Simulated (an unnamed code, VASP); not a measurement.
# One calculation of HfS2, two programs

```xyz
3
Lattice="3.5065 0.0000 0.0000 -1.7533 3.0368 0.0000 0.0000 0.0000 25.5062" Properties=species:S:1:pos:R:3 pbc="T T T"
S     0.0000    2.0245   15.4736
S     1.7533    1.0123   18.5052
Hf    3.5065    0.0000   17.0180
```

Alike in both runs: task single point; functional PBE; dispersion D3(BJ); k mesh 12 × 12 × 1; occupations gaussian, width 0.04 eV; no spin polarisation.

|  | VASP | unnamed code |
| --- | --- | --- |
| version | VASP 6.6.1 | unnamed code |
| potentials or method | VASP PAW PBE potentials, release 64 (S, Hf_pv), cutoff 400 eV | scalar-relativistic, plane waves, PAW |
| valence electrons in the cell | 22 | 38 |

VASP gave:

```
gap on the k mesh at the Fermi level (eV) : 0.75
least direct gap on the mesh (eV)         : 1.80
rms of the force components (eV/Å)        : 0.254
```

**Question.** Estimate the unnamed code's values.

**Answer.** gap on the k mesh at the Fermi level (eV): 0.73; least direct gap on the mesh (eV): 1.79; rms of the force components (eV/Å): 0.243.

VASP's potentials hold 22 valence electrons a cell and the unnamed code's 38, so a difference there can come from the potentials and not from the codes. The unnamed code's warnings: xc potential rough in thin density.

Spin-orbit coupling is off throughout.

Run times:

|  | VASP | unnamed code |
| --- | --- | --- |
| wall time | not given | 1.6 s |
| run on | 1 core | 4 threads |
| processor | Intel Xeon 6975P-C (Granite Rapids) | AMD EPYC 9B45 (Zen 5) |
| launch command | `mpirun -np 1 vasp_std > vasp.out` | `dft run input.yaml --threads 4 --pin off --max-ram 12288MiB --backend cpu --events-out ev --progress --plain --runs-dir out` |

Each time is that of a single run on a host shared with other jobs, which can slow it. A time includes anything else that the run computed. The unnamed code was a development build.
